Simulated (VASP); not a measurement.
# TePb (Fm-3m) in VASP: settings compared, part 2 of 2

VASP 6.6.1.

### 4 Single point, BLYP+D4, non-collinear spin, typed start, spin-orbit coupling

Input file INCAR:

```
AGGAC = 1.0
AGGAX = 1.0
ALDAC = 0.0
ALDAX = 1.0
ALGO = Normal
EDIFF = 1E-6
ENCUT = 500
GGA = B5
GGA_COMPAT = F
ISIF = 2
ISMEAR = 0
IVDW = 13
LASPH = T
LCHARG = F
LORBIT = 11
LORBMOM = T
LREAL = F
LSORBIT = T
LWAVE = F
MAGMOM = 0 0 -0.18 0 0 0
NBANDS = 32
NELM = 200
PREC = Accurate
SIGMA = 0.02
VDW_A1 = 0.44488865
VDW_A2 = 4.0933009
VDW_S6 = 1.0
VDW_S8 = 2.34076671
```

Input file KPOINTS:

```
k-points
0
Gamma
  7 7 7
```

Input file POSCAR:

```
TePb
1.0
    0.0000000000      3.2310000000      3.2310000000
    3.2310000000      0.0000000000      3.2310000000
    3.2310000000      3.2310000000      0.0000000000
Pb Te
1 1
Direct
    0.0000000000      0.0000000000      0.0000000000
    0.5000000000      0.5000000000      0.5000000000
```

Potentials or basis: VASP PAW PBE potentials, release 64 (Pb_d, Te).

Command:

```console
> cat potpaw_PBE.64/Pb_d/POTCAR potpaw_PBE.64/Te/POTCAR > POTCAR
> mpirun -np 1 vasp_ncl > vasp.out
```

OUTCAR:

```text
EDIFF = 1E-6
   ENCUT = 500
   GGA = B5
   ISIF = 2
   ISMEAR = 0
   IVDW = 13
   LASPH = T
   LORBIT = 11
   LREAL = F
   LSORBIT = T
   NELM = 200
   PREC = Accurate

 ion  position               nearest neighbor table
   1  0.000  0.000  0.000-   2 3.23   2 3.23   2 3.23   2 3.23   2 3.23   2 3.23
   2  0.500  0.500  0.500-   1 3.23   1 3.23   1 3.23   1 3.23   1 3.23   1 3.23

  LATTYP: Found a face centered cubic cell.
 ALAT       =     6.4620000000

  Lattice vectors:

 A1 = (   0.0000000000,   3.2310000000,   3.2310000000)
 A2 = (   3.2310000000,   0.0000000000,   3.2310000000)
 A3 = (   3.2310000000,   3.2310000000,   0.0000000000)

Analysis of symmetry for initial positions (statically):
=====================================================================
 Subroutine PRICEL returns:
 Original cell was already a primitive cell.

 Routine SETGRP: Setting up the symmetry group for a
 face centered cubic supercell.

 Subroutine GETGRP returns: Found 48 space group operations
 (whereof 48 operations were pure point group operations)
 out of a pool of 48 trial point group operations.

[... 1106 lines left out ...]
     0.0000000     0.0000000     0.0000000     0.0000000     0.0000000     0.0000000     0.0000000
     0.0000000     0.0000000     0.0000000     0.0000000     0.0000000     0.0000000     0.0000000
     0.0000000     0.0000000     0.0000000     0.0000000     0.0000000     0.0000000     0.0000000
     0.0000000     0.0000000     0.0000000     0.0000000     0.0000000     0.0000000     0.0000000
     0.0000000     0.0000000     0.0000000     0.0000000     0.0000000     0.0000000     0.0000000

 Ion:    2  E_soc:     -0.2157967
 l=   1
     0.0000000    -0.0360043    -0.0360043
    -0.0360043     0.0000000    -0.0360043
    -0.0360043    -0.0360043     0.0000000
 l=   2
     0.0000000    -0.0000100     0.0000000    -0.0000100     0.0000482
    -0.0000100     0.0000000     0.0000361    -0.0000100     0.0000120
     0.0000000     0.0000361     0.0000000     0.0000361     0.0000000
    -0.0000100    -0.0000100     0.0000361     0.0000000     0.0000120
     0.0000482     0.0000120     0.0000000     0.0000120     0.0000000
 l=   3
     0.0000000     0.0000000     0.0000000     0.0000000     0.0000000     0.0000000     0.0000000
     0.0000000     0.0000000     0.0000000     0.0000000     0.0000000     0.0000000     0.0000000
     0.0000000     0.0000000     0.0000000     0.0000000     0.0000000     0.0000000     0.0000000
     0.0000000     0.0000000     0.0000000     0.0000000     0.0000000     0.0000000     0.0000000
     0.0000000     0.0000000     0.0000000     0.0000000     0.0000000     0.0000000     0.0000000
     0.0000000     0.0000000     0.0000000     0.0000000     0.0000000     0.0000000     0.0000000
     0.0000000     0.0000000     0.0000000     0.0000000     0.0000000     0.0000000     0.0000000

 total charge

# of ion       s       p       d       tot
------------------------------------------
    1        1.454   0.621   9.837  11.912
    2        1.393   2.021   0.018   3.433
--------------------------------------------------
tot          2.847   2.642   9.855  15.344

 magnetization (x)

# of ion       s       p       d       tot
------------------------------------------
    1        0.000   0.000   0.000   0.000
    2        0.000   0.000   0.000   0.000
--------------------------------------------------
tot          0.000   0.000   0.000   0.000

 magnetization (y)

# of ion       s       p       d       tot
------------------------------------------
    1        0.000   0.000   0.000   0.000
    2        0.000   0.000   0.000   0.000
--------------------------------------------------
tot          0.000   0.000   0.000   0.000

 magnetization (z)

# of ion       s       p       d       tot
------------------------------------------
    1       -0.000  -0.000  -0.000  -0.000
    2       -0.000  -0.000   0.000  -0.000
--------------------------------------------------
tot         -0.000  -0.000  -0.000  -0.000
```

OSZICAR:

```text
N       E                     dE             d eps       ncg     rms          rms(c)
DAV:   1     0.196595155512E+03    0.19660E+03   -0.85395E+03  3328   0.119E+03
DAV:   2     0.117340871730E+02   -0.18486E+03   -0.17720E+03  3424   0.343E+02
DAV:   3    -0.612068532582E+01   -0.17855E+02   -0.17485E+02  4328   0.126E+02
DAV:   4    -0.690136721892E+01   -0.78068E+00   -0.77984E+00  3968   0.283E+01
DAV:   5    -0.694529592454E+01   -0.43929E-01   -0.43927E-01  5064   0.652E+00    0.399E+00
DAV:   6    -0.679080298158E+01    0.15449E+00   -0.35505E-01  4656   0.594E+00    0.249E+00
DAV:   7    -0.679106458519E+01   -0.26160E-03   -0.90556E-02  4408   0.213E+00    0.153E+00
DAV:   8    -0.679287086558E+01   -0.18063E-02   -0.43981E-03  4296   0.548E-01    0.750E-01
DAV:   9    -0.679376063559E+01   -0.88977E-03   -0.19718E-03  4240   0.572E-01    0.115E-01
DAV:  10    -0.679387113177E+01   -0.11050E-03   -0.28116E-04  3752   0.345E-01    0.574E-02
DAV:  11    -0.679389687339E+01   -0.25742E-04   -0.45147E-05  4776   0.112E-01    0.289E-02
DAV:  12    -0.679391203598E+01   -0.15163E-04   -0.13871E-05  3600   0.317E-02    0.136E-02
DAV:  13    -0.679391353344E+01   -0.14975E-05   -0.24047E-06  3784   0.219E-02    0.441E-03
DAV:  14    -0.679391384383E+01   -0.31040E-06   -0.22385E-07  2328   0.661E-03
   1 F= -.84247007E+01 E0= -.84247007E+01  d E =-.492670E-18  mag=     0.0000    -0.0000     0.0000
```

stdout:

```text
POSCAR found type information on POSCAR PbTe
 POSCAR found :  2 types and       2 ions
 scaLAPACK will be used
 -----------------------------------------------------------------------------
|                                                                             |
|                                                                             |
|     You enforced a specific xc type in the INCAR file but a different       |
|     I HOPE YOU KNOW WHAT YOU ARE DOING!                                     |
|                                                                             |
 -----------------------------------------------------------------------------

 LDA part: xc-table for (Slater(with rela. corr.)+VWN5), standard interpolation
 POSCAR, INCAR and KPOINTS ok, starting setup
 FFT: planning ... GRIDC
 FFT: planning ... GRID_SOFT
 FFT: planning ... GRID
 WAVECAR not read
 entering main loop
```

Wall time 3.6 min (1 thread of Oxide Virtual Turin-like, shared host); peak memory 0.43 GiB.

Results:

```
Free energy                                           : -8.4247 eV
Pressure                                              : 1.6 GPa
Net moment                                            : 0.00 μB per cell
Valence electrons inside the program's atomic spheres : Pb 11.91; Te 3.43
Dispersion energy per atom                            : -0.815 eV
```

Moments on the atoms (μB; x, y, z):
```
Pb  0.00 0.00 0.00
Te  0.00 0.00 0.00
```

Caveat: this odd mesh misses L, so gap, dielectric constants and Born charges aren't listed; the PAW data sets were made with another functional, which shifts forces and pressure a little.

### 5 Summary

| level | spin | k mesh | smearing | gap on the mesh (eV) | pressure (GPa) |
| --- | --- | --- | --- | --- | --- |
| PBE | off | 8 × 8 × 8 | fermi-dirac 0.02 eV | 0.74 | 2.1 |
| PBE | off | 4 × 4 × 4 | gaussian 0.01 eV | 0.73 | 2.1 |
| BLYP+D4 | non-collinear, typed start, SOC | 7 × 7 × 7 | gaussian 0.02 eV | - | 1.6 |

Alike in all rows: task single point; potentials or basis VASP PAW PBE potentials, release 64 (Pb_d, Te); cell as given; cutoff (eV) 500.

Caveats: some runs use coarse meshes; spin-orbit coupling is left out, which moves the levels of the heavy elements (at least some runs); the PAW data sets were made with another functional, which shifts forces and pressure a little (at least some runs).

Absolute energies hang on the potentials; compare differences alone.
